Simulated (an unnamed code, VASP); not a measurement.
## One calculation of Ir, two programs

```
Ir
1.0
     0.00000    1.91970    1.86211
     1.91970    0.00000    1.86211
     1.91970    1.91970    0.00000
Ir
1
Direct
  0.00000 0.00000 0.00000
```

Change from the starting cell: strain +0.000 along x and y, -0.030 along z, atoms carried along.

Alike in both runs: task single point; functional PBEsol; k mesh 22 × 22 × 22; occupations gaussian, width 0.15 eV; no spin polarisation.

|  | VASP | unnamed code |
| --- | --- | --- |
| version | VASP 6.6.1 | unnamed code |
| potentials or method | VASP PAW PBE potentials, release 64 (Ir) | scalar-relativistic, plane waves, PAW |
| plane-wave cutoff (eV) | 520 | 420 |
| valence electrons in the cell | 9 | 17 |

The unnamed code gave:

```
gap on the k mesh at the Fermi level (eV)                     : none
pressure (GPa)                                                : 9.9
traceless stress, the component that is largest in VASP (GPa) : 8.12
```

Task: Estimate VASP's values.

Result: gap on the k mesh at the Fermi level (eV): none; pressure (GPa): 10.7; traceless stress, the component that is largest in VASP (GPa): 8.11.

VASP's potentials were made for PBE, not for PBEsol. A gap of «none» marks a metal or a gap that the smearing closes. VASP's potentials hold 9 valence electrons a cell and the unnamed code's 17, so a difference there can come from the potentials and not from the codes.

Neither program's run includes spin-orbit coupling.

Cost of the runs:

- unnamed code: 13 s of wall time on 1 thread of an Intel Xeon Platinum 8259CL (Skylake/Cascade Lake), started by `dft run input.yaml --threads 1 --pin off --max-ram 2560MiB --backend cpu --events-out ev --progress --plain --runs-dir out`.

Each time is that of a single run on a host shared with other jobs, which can slow it. A time includes anything else that the run computed. The unnamed code was a development build. These times show the scale of the cost.
